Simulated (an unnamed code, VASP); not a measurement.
## LiFeN in VASP and in the unnamed code

```
Li Fe N
1.0
     3.07993    0.00000    0.00000
    -1.53996    2.66730    0.00000
     0.00000    0.00000    4.20117
Li Fe N
1 1 1
Direct
  0.33333 0.66667 0.00000
  0.66667 0.33333 0.50000
  0.33333 0.66667 0.50000
```

Alike in both runs: task single point; functional LDA; k mesh 13 × 13 × 8; occupations fermi-dirac, width 0.05 eV; collinear spin; Hubbard terms Fe d U = 3.5 eV.

|  | VASP | unnamed code |
| --- | --- | --- |
| version | VASP 6.6.1 | unnamed code |
| potentials or method | VASP PAW LDA potentials, release 64 (Li_sv, Fe, N), cutoff 520 eV | plane waves, PAW |
| valence electrons in the cell | 16 | 24 |

|  | VASP | unnamed code | unnamed code less VASP |
| --- | --- | --- | --- |
| net moment per atom (μB) | 0.96 | 0.98 | +0.012 |
| size of the moment on the site where the two differ most (μB) | 2.83 | 2.41 | -0.421 |

LDA's correlation is that of Perdew and Zunger in VASP and of Perdew and Wang (1992) in the unnamed code. Site moments also hang on the region over which each program counts them. The programs project onto different local orbitals, so the same U acts differently, and such runs can settle in different states. VASP's potentials hold 16 valence electrons a cell and the unnamed code's 24, so a difference there can come from the potentials and not from the codes. The unnamed code's warnings: filled band counts differ across k points.

Noted on VASP's run: the cutoff is under 1.25 times that of the potentials, so the pressure is a little rough.
